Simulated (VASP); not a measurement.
# W (Im-3m) in VASP: notebook

The runs below take W through single point, with PBE.

All numbers are computed with VASP 6.6.1; they aren't measurements. Logs are shortened: lines on timing, memory, paths and dates and some standing lists are left out, and cuts for length are marked.

## (1) The cell of the first run

The structure is cubic, space group Im-3m (No. 229). The conventional cell has a = 3.152 Å, b = 3.152 Å, c = 3.152 Å, α = 90.00°, β = 90.00°, γ = 90.00°. Within 3.6 Å of W (site symmetry m-3m) lie 14 W at 2.73 to 3.15 Å.

## (2) Single point, PBE (15.65 Å³/atom)

Input file INCAR:

```
SYSTEM = W
ALGO = Normal
EDIFF = 1E-6
ENCUT = 500
GGA = PE
GGA_COMPAT = .False.
ISIF = 2
ISMEAR = 0
LASPH = .True.
LCHARG = .False.
LREAL = .False.
LWAVE = .False.
NBANDS = 13
NELM = 120
PREC = Accurate
SIGMA = 0.1
```

Input file KPOINTS:

```
k-points
0
Gamma
  18 18 18
  0 0 0
```

Input file POSCAR:

```
W
1.0
   -1.5758401129      1.5758401129      1.5758401129
    1.5758401129     -1.5758401129      1.5758401129
    1.5758401129      1.5758401129     -1.5758401129
W
1
Direct
    0.0000000000      0.0000000000      0.0000000000
```

Potentials or basis: VASP PAW PBE potentials, release 64 (W_sv).

Launch:

```bash
$ cat potpaw_PBE.64/W_sv/POTCAR > POTCAR
$ mpirun -np 1 vasp_std > vasp.out
```

OUTCAR:

```text
SYSTEM = W
   EDIFF = 1E-6
   ENCUT = 500
   GGA = PE
   ISIF = 2
   ISMEAR = 0
   LASPH = .True.
   LREAL = .False.
   NELM = 120
   PREC = Accurate

 ion  position               nearest neighbor table
   1  0.000  0.000  0.000-

  LATTYP: Found a body centered cubic cell.
 ALAT       =     3.1516802258

  Lattice vectors:

 A1 = (  -1.5758401129,   1.5758401129,   1.5758401129)
 A2 = (   1.5758401129,  -1.5758401129,   1.5758401129)
 A3 = (   1.5758401129,   1.5758401129,  -1.5758401129)

Analysis of symmetry for initial positions (statically):
=====================================================================
 Subroutine PRICEL returns:
 Original cell was already a primitive cell.

 Routine SETGRP: Setting up the symmetry group for a
 body centered cubic supercell.

 Subroutine GETGRP returns: Found 48 space group operations
 (whereof 48 operations were pure point group operations)
 out of a pool of 48 trial point group operations.

The static configuration has the point symmetry O_h .

Analysis of symmetry for dynamics (positions and initial velocities):
=====================================================================
 Subroutine PRICEL returns:
 Original cell was already a primitive cell.

 Routine SETGRP: Setting up the symmetry group for a
 body centered cubic supercell.

 Subroutine GETGRP returns: Found 48 space group operations
 (whereof 48 operations were pure point group operations)
 out of a pool of 48 trial point group operations.

The dynamic configuration has the point symmetry O_h .

 Subroutine INISYM returns: Found 48 space group operations
 (whereof 48 operations are pure point group operations),
 and found     1 'primitive' translations

----------------------------------------------------------------------------------------

                                     Primitive cell

  volume of cell :      15.6530

  direct lattice vectors                    reciprocal lattice vectors
    -1.575840113  1.575840113  1.575840113     0.000000000  0.317291073  0.317291073
     1.575840113 -1.575840113  1.575840113     0.317291073  0.000000000  0.317291073
     1.575840113  1.575840113 -1.575840113     0.317291073  0.317291073  0.000000000

  length of vectors
     2.729435140  2.729435140  2.729435140     0.448717338  0.448717338  0.448717338

  position of ions in fractional coordinates (direct lattice)
     0.000000000  0.000000000  0.000000000

  ion indices of the primitive-cell ions
   primitive index   ion index
                 1           1

----------------------------------------------------------------------------------------

 KPOINTS: k-points

Automatic generation of k-mesh.
 Grid dimensions read from file:
 generate k-points for:   18   18   18

 Generating k-lattice:

  Cartesian coordinates                     Fractional coordinates (reciprocal lattice)
     0.000000000  0.017627282  0.017627282     0.055555556  0.000000000  0.000000000
     0.017627282  0.000000000  0.017627282     0.000000000  0.055555556  0.000000000
     0.017627282  0.017627282  0.000000000     0.000000000  0.000000000  0.055555556

  Length of vectors
     0.024928741  0.024928741  0.024928741

  Shift w.r.t. Gamma in fractional coordinates (k-lattice)
     0.000000000  0.000000000  0.000000000

 Subroutine IBZKPT returns following result:
 ===========================================

 Found    195 irreducible k-points:

 Following reciprocal coordinates:
            Coordinates               Weight
  0.000000  0.000000  0.000000      1.000000
  0.055556  0.000000  0.000000     12.000000
  0.111111  0.000000  0.000000     12.000000
  0.166667  0.000000  0.000000     12.000000
  0.222222  0.000000  0.000000     12.000000
  0.277778  0.000000  0.000000     12.000000
[... 16 lines left out ...]
  0.333333  0.111111  0.000000     48.000000
  0.388889  0.111111 -0.000000     48.000000
 [... further k-points ...]
   k-points           NKPTS =    195   k-points in BZ     NKDIM =    195   number of bands    NBANDS=     13
   number of dos      NEDOS =    301   number of ions     NIONS =      1
   total plane-waves  NPLWV =   8000
   dimension x,y,z NGX =    20 NGY =   20 NGZ =   20
   dimension x,y,z NGXF=    40 NGYF=   40 NGZF=   40
   ions per type =               1
   NGX,Y,Z   is equivalent  to a cutoff of  12.18, 12.18, 12.18 a.u.
   NGXF,Y,Z  is equivalent  to a cutoff of  24.36, 24.36, 24.36 a.u.
 SYSTEM =  W
   PREC   = accura    normal or accurate (medium, high low for compatibility)
   ISTART =      0    job   : 0-new  1-cont  2-samecut
   ICHARG =      2    charge: 1-file 2-atom 10-const
   ISPIN  =      1    spin polarized calculation?
   LNONCOLLINEAR =      F non collinear calculations
   LSORBIT =      F    spin-orbit coupling
   LASPH  =      T    aspherical Exc in radial PAW
   ENCUT  =  500.0 eV  36.75 Ry    6.06 a.u.   4.98  4.98  4.98*2*pi/ulx,y,z
   NELM   =    120;   NELMIN=  2; NELMDL= -5     # of ELM steps
   EDIFF  = 0.1E-05   stopping-criterion for ELM
   LREAL  =      F    real-space projection
   EDIFFG = 0.1E-04   stopping-criterion for IOM
   NSW    =      0    number of steps for IOM
   IBRION =     -1    ionic relax: 0-MD 1-quasi-New 2-CG
   NFREE  =      0    steps in history (QN), initial steepest desc. (CG)
   ISIF   =      2    stress and relaxation
   ISYM   =      2    0-nonsym 1-usesym 2-fastsym
   POTIM  = 0.5000    time-step for ionic-motion
   TEBEG  =    0.0;   TEEND  =   0.0 temperature during run
   PSTRESS=    0.0 pullay stress
   NELECT =      14.0000    total number of electrons
   NUPDOWN=      -1.0000    fix difference up-down
   EMIN   =  10.00;   EMAX   =-10.00  energy-range for DOS
   EFERMI =   0.00;   METHOD = LEGACY
   ISMEAR =     0;   SIGMA  =   0.10  broadening in eV -4-tet -1-fermi 0-gaus
   EFERMI_NEDOS =   21; number of points for ismear=-14 and -15
   IALGO  =     38    algorithm
   IMIX   =      4    mixing-type and parameters
     AMIX     =   0.40;   BMIX     =  1.00
     AMIX_MAG =   1.60;   BMIX_MAG =  1.00
  volume/ion in A,a.u.               =      15.65       105.63
  Fermi-wavevector in a.u.,A,eV,Ry     =   1.577316  2.980695 33.850283  2.487926
  Thomas-Fermi vector in A             =   2.678016
   LORBIT       =      0    0 simple, 1 ext, 2 COOP (PROOUT), +10 PAW based schemes
   GGA     = PE    functional components
   LHFCALC =     F    Hartree Fock is set to
   AEXX    =    0.0000 exact exchange contribution
   IVDW    =     0    specifies the selected vdW correction
   LEPSILON=     F    determine dielectric tensor
   LRPA    =     F    only Hartree local field effects (RPA)
 non-spin polarized calculation
 Gauss-broadening in eV      SIGMA  =   0.10
  energy-cutoff  :      500.00
  volume of cell :       15.65
 maximum number of plane-waves:       418
   NGX =  9   NGY =  9   NGZ =  9

 number of electron      14.0000005 magnetization

 Free energy of the ion-electron system (eV)
  ---------------------------------------------------
  ext. energy  EPLUGINS =         0.00000000
  ---------------------------------------------------
  free energy    TOTEN  =       -12.93478051 eV

  energy without entropy =      -12.93136828  energy(sigma->0) =      -12.93307440

 E-fermi :  11.6230     XC(G=0): -13.7122

 val. band max:       11.6206861281   @ k =  -0.2778   0.3333   0.2222
 cond. band min:      11.6339292589   @ k =   0.5000   0.5000   0.2222
 fundamental gap:      0.0132431307
 Fermi energy:        11.6230306041

 k-point     1 :       0.0000    0.0000    0.0000
  band No.  band energies     occupation
      1     -62.5366      2.00000
      2     -26.0796      2.00000
      3     -26.0796      2.00000
      4     -26.0796      2.00000
      5       1.9201      2.00000
      6      10.3786      2.00000
      7      10.3786      2.00000
      8      10.3786      2.00000
      9      13.9204      0.00000
     10      13.9204      0.00000
     11      26.1726      0.00000
     12      26.1726      0.00000
     13      26.1726      0.00000

 k-point     2 :       0.0556    0.0000    0.0000
  band No.  band energies     occupation
      1     -62.5324      2.00000
      2     -26.1236      2.00000
      3     -26.0933      2.00000
      4     -26.0799      2.00000
      5       2.0725      2.00000
      6      10.2849      2.00000
      7      10.3577      2.00000
      8      10.5255      2.00000
      9      13.7679      0.00000
     10      13.9209      0.00000
     11      26.3047      0.00000
     12      26.4313      0.00000
     13      26.5538      0.00000

 k-point     3 :       0.1111    0.0000    0.0000
  band No.  band energies     occupation
      1     -62.5202      2.00000
      2     -26.2489      2.00000
      3     -26.1324      2.00000
      4     -26.0805      2.00000
      5       2.5121      2.00000
      6      10.0265      2.00000
      7      10.2673      2.00000
      8      10.9613      2.00000
      9      13.4427      0.00000
     10      13.9298      0.00000
     11      26.6383      0.00000
     12      27.1835      0.00000
     13      27.5290      0.00000
[... 305 lines left out ...]
 k-point    23 :       0.3333    0.1111    0.0000
  band No.  band energies     occupation
      1     -62.4063      2.00000
      2     -27.2476      2.00000
      3     -26.5065      2.00000
      4     -26.1454      2.00000
      5       5.7297      2.00000
      6       8.2993      2.00000
      7      10.3120      2.00000
      8      13.6058      0.00000
      9      14.8163      0.00000
     10      17.1072      0.00000
     11      23.8037      0.00000
     12      25.0962      0.00000
     13      29.6699      0.00000

 k-point    24 :       0.3889    0.1111   -0.0000
  band No.  band energies     occupation
      1     -62.3946      2.00000
      2     -27.3394      2.00000
      3     -26.5519      2.00000
      4     -26.1470      2.00000
      5       5.7171      2.00000
      6       8.1556      2.00000
      7      11.0561      2.00000
      8      13.6937      0.00000
      9      15.0521      0.00000
     10      18.1721      0.00000
     11      22.7351      0.00000
     12      24.2641      0.00000
     13      28.6420      0.00000

 [... further k-points ...]

------------------------ aborting loop because EDIFF is reached ----------------------------------------

  FORCE on cell =-STRESS in cart. coord.  units (eV):
  Direction    XX          YY          ZZ          XY          YZ          ZX
  --------------------------------------------------------------------------------------
  -------------------------------------------------------------------------------------
  Total        1.0204580      1.0204580      1.0204580      0.0000000      0.0000000     -0.0000000
  in kB      104.4501983    104.4501983    104.4501983      0.0000000      0.0000000     -0.0000000
  external PRESSURE =     104.4501983 kB  Pullay stress =       0.0000000 kB

 VOLUME and BASIS-vectors are now :
 -----------------------------------------------------------------------------
  energy-cutoff  :      500.00
  volume of cell :       15.65
      direct lattice vectors                 reciprocal lattice vectors
    -1.575840113  1.575840113  1.575840113     0.000000000  0.317291073  0.317291073
     1.575840113 -1.575840113  1.575840113     0.317291073  0.000000000  0.317291073
     1.575840113  1.575840113 -1.575840113     0.317291073  0.317291073  0.000000000

 POSITION                                       TOTAL-FORCE (eV/Angst)
 -----------------------------------------------------------------------------------
      0.00000      0.00000      0.00000         0.000000     -0.000000      0.000000
 -----------------------------------------------------------------------------------
    total drift:                                0.000000      0.000000      0.000000

  FREE ENERGIE OF THE ION-ELECTRON SYSTEM (eV)
  ---------------------------------------------------
  free  energy   TOTEN  =       -12.9347805147 eV

  energy  without entropy=      -12.9313682795  energy(sigma->0) =      -12.93307440
```

Run time: 39 s. Hardware: 1 thread of Intel Xeon 8481C, shared host; peak memory 0.15 GiB.

Results:

```yaml
Free_energy: -12.9348 eV
Pressure: 10.4 GPa
Band_gap_on_the_k_mesh: zero (bands 7 and 8 overlap by 6.51 eV)
```

Caveat: the cell stands under pressure; spin-orbit coupling is left out, which moves the levels of the heavy elements.

## (3) Single point, PBE

This run uses another cell than the first one, of 16.14 Å³/atom.

Input file INCAR:

```
PREC     = Accurate       # precision mode
ENCUT    = 500            # plane-wave cutoff, eV
EDIFF    = 1E-6           # SCF threshold, eV
ISMEAR   = 0              # smearing method
SIGMA    = 0.1            # smearing width, eV
LREAL    = False          # projectors in reciprocal space
LASPH    = True           # aspherical terms in the spheres
NELM     = 120            # most SCF steps
ALGO     = Normal         # electronic algorithm
ISIF     = 2              # what is computed and relaxed
LWAVE    = False          # write WAVECAR
LCHARG   = False          # write CHGCAR
GGA      = PE             # functional
NBANDS   = 13             # bands
GGA_COMPAT= False
```

Input file KPOINTS:

```
regular mesh
0
Gamma
  18 18 18
```

Input file POSCAR:

```
W
1.0
   -1.5919212247      1.5919212247      1.5919212247
    1.5919212247     -1.5919212247      1.5919212247
    1.5919212247      1.5919212247     -1.5919212247
W
1
Direct
    0.0000000000      0.0000000000      0.0000000000
```

Potentials or basis: VASP PAW PBE potentials, release 64 (W_sv).

Launch:

```bash
$ cat potpaw_PBE.64/W_sv/POTCAR > POTCAR
$ mpirun -np 1 vasp_std > vasp.out
```

It used 25 s of CPU time on 1 thread of Intel(R) Xeon(R) Processor (Emerald Rapids), with other jobs on the host.

The run converged. Its results:

```
Free energy            : -12.9511 eV
Pressure               : 0.4 GPa
Band gap on the k mesh : zero (bands 7 and 8 overlap by 6.24 eV)
```

Levels at points of the mesh, in eV from the Fermi level:
| k point | band 3 | band 4 | band 5 | band 6 | band 7 | band 8 | band 9 | band 10 | band 11 | band 12 |
| --- | --- | --- | --- | --- | --- | --- | --- | --- | --- | --- |
| (0.00, 0.00, 0.00) | -37.79 | -37.79 | -9.54 | -1.20 | -1.20 | -1.20 | 2.22 | 2.22 | 14.48 | 14.48 |
| (0.50, 0.00, 0.00) | -38.19 | -37.80 | -6.16 | -3.48 | 0.62 | 2.11 | 3.06 | 6.00 | 10.80 | 11.44 |
| (0.50, 0.50, 0.50) | -38.64 | -38.64 | -5.69 | -5.69 | 5.04 | 5.04 | 5.04 | 8.11 | 8.11 | 8.11 |

Caveat: spin-orbit coupling is left out, which moves the levels of the heavy elements.

## (4) Single point, PBE (17.11 Å³/atom)

This run uses another cell than the first one, of 17.11 Å³/atom.

Input file INCAR:

```
SYSTEM = W
PREC = Accurate
ENCUT = 500
EDIFF = 1E-6
ISMEAR = 0
SIGMA = 0.1
LREAL = .FALSE.
LASPH = .TRUE.
NELM = 120
ALGO = Normal
ISIF = 2
LWAVE = .FALSE.
LCHARG = .FALSE.
GGA = PE
NBANDS = 13
GGA_COMPAT = .FALSE.
```

Input file KPOINTS:

```
Automatic mesh
0
G
  18 18 18
  0 0 0
```

Input file POSCAR:

```
W
1.0
   -1.6231432930      1.6231432930      1.6231432930
    1.6231432930     -1.6231432930      1.6231432930
    1.6231432930      1.6231432930     -1.6231432930
W
1
Direct
    0.0000000000      0.0000000000      0.0000000000
```

Potentials or basis: VASP PAW PBE potentials, release 64 (W_sv).

Launch:

```bash
$ cat potpaw_PBE.64/W_sv/POTCAR > POTCAR
$ mpirun -np 1 vasp_std > vasp.out
```

OUTCAR:

```text
SYSTEM = W
   PREC = Accurate
   ENCUT = 500
   EDIFF = 1E-6
   ISMEAR = 0
   LREAL = .FALSE.
   LASPH = .TRUE.
   NELM = 120
   ISIF = 2
   GGA = PE

 ion  position               nearest neighbor table
   1  0.000  0.000  0.000-

  LATTYP: Found a body centered cubic cell.
 ALAT       =     3.2462865860

  Lattice vectors:

 A1 = (  -1.6231432930,   1.6231432930,   1.6231432930)
 A2 = (   1.6231432930,  -1.6231432930,   1.6231432930)
 A3 = (   1.6231432930,   1.6231432930,  -1.6231432930)

Analysis of symmetry for initial positions (statically):
=====================================================================
 Subroutine PRICEL returns:
 Original cell was already a primitive cell.

 Routine SETGRP: Setting up the symmetry group for a
 body centered cubic supercell.

 Subroutine GETGRP returns: Found 48 space group operations
 (whereof 48 operations were pure point group operations)
 out of a pool of 48 trial point group operations.

[... 167 lines left out ...]

 k-point     1 :       0.0000    0.0000    0.0000
  band No.  band energies     occupation
      1     -63.9139      2.00000
      2     -27.5744      2.00000
      3     -27.5744      2.00000
      4     -27.5744      2.00000
      5       1.1628      2.00000
      6       9.2649      2.00000
      7       9.2650      2.00000
      8       9.2650      2.00000
      9      12.4553      0.00000
     10      12.4553      0.00000
     11      24.7102      0.00000
     12      24.7102      0.00000
     13      24.7102      0.00000
[... 354 lines left out ...]
  band No.  band energies     occupation
      1     -63.8186      2.00000
      2     -28.5104      2.00000
      3     -27.9292      2.00000
      4     -27.6220      2.00000
      5       4.9651      2.00000
      6       7.2874      2.00000
      7       9.6979      2.00000
      8      12.2115      0.00000
      9      13.3905      0.00000
     10      16.1509      0.00000
     11      20.2358      0.00000
     12      22.5558      0.00000
     13      26.0871      0.00000

 [... further k-points ...]

------------------------ aborting loop because EDIFF is reached ----------------------------------------

  FORCE on cell =-STRESS in cart. coord.  units (eV):
  Direction    XX          YY          ZZ          XY          YZ          ZX
  --------------------------------------------------------------------------------------
  -------------------------------------------------------------------------------------
  Total       -1.6427101     -1.6427101     -1.6427101      0.0000000     -0.0000000      0.0000000
  in kB     -153.8653884   -153.8653884   -153.8653884      0.0000000     -0.0000000      0.0000000
  external PRESSURE =    -153.8653884 kB  Pullay stress =       0.0000000 kB

 VOLUME and BASIS-vectors are now :
 -----------------------------------------------------------------------------
  energy-cutoff  :      500.00
  volume of cell :       17.11
      direct lattice vectors                 reciprocal lattice vectors
    -1.623143293  1.623143293  1.623143293     0.000000000  0.308044276  0.308044276
     1.623143293 -1.623143293  1.623143293     0.308044276  0.000000000  0.308044276
     1.623143293  1.623143293 -1.623143293     0.308044276  0.308044276  0.000000000

 POSITION                                       TOTAL-FORCE (eV/Angst)
 -----------------------------------------------------------------------------------
      0.00000      0.00000      0.00000         0.000000     -0.000000     -0.000000
 -----------------------------------------------------------------------------------
    total drift:                               -0.000000      0.000000      0.000000

  FREE ENERGIE OF THE ION-ELECTRON SYSTEM (eV)
  ---------------------------------------------------
  free  energy   TOTEN  =       -12.9038506214 eV

  energy  without entropy=      -12.8997473185  energy(sigma->0) =      -12.90179897
```

It took 15 s on 1 thread of Intel Xeon 8481C, shared host; peak memory 0.17 GiB.

What came out:

- Free energy: -12.9039 eV
- Pressure: -15.4 GPa
- Band gap on the k mesh: zero (bands 7 and 8 overlap by 5.74 eV)

Caveat: the cell stands under tension; spin-orbit coupling is left out, which moves the levels of the heavy elements.

## (5) The runs side by side

| cell | gap on the mesh (eV) | pressure (GPa) |
| --- | --- | --- |
| a = 2.729 Å, angles 109.5°, 1 atom | none | 10.4 |
| a = 2.757 Å, angles 109.5°, 1 atom | none | 0.4 |
| a = 2.811 Å, angles 109.5°, 1 atom | none | -15.4 |

Alike in all rows: task single point; level PBE; potentials or basis VASP PAW PBE potentials, release 64 (W_sv); no spin polarisation; k mesh 18 × 18 × 18; cutoff (eV) 500; smearing gaussian 0.1 eV.

Caveats: spin-orbit coupling is left out, which moves the levels of the heavy elements; the cell stands under pressure (at least some runs); the cell stands under tension (at least some runs).

Total energies depend on the potentials used, so only differences within one code and one set of settings carry meaning.

The gap in the log of VASP goes by the Fermi energy; the results here count the filled bands.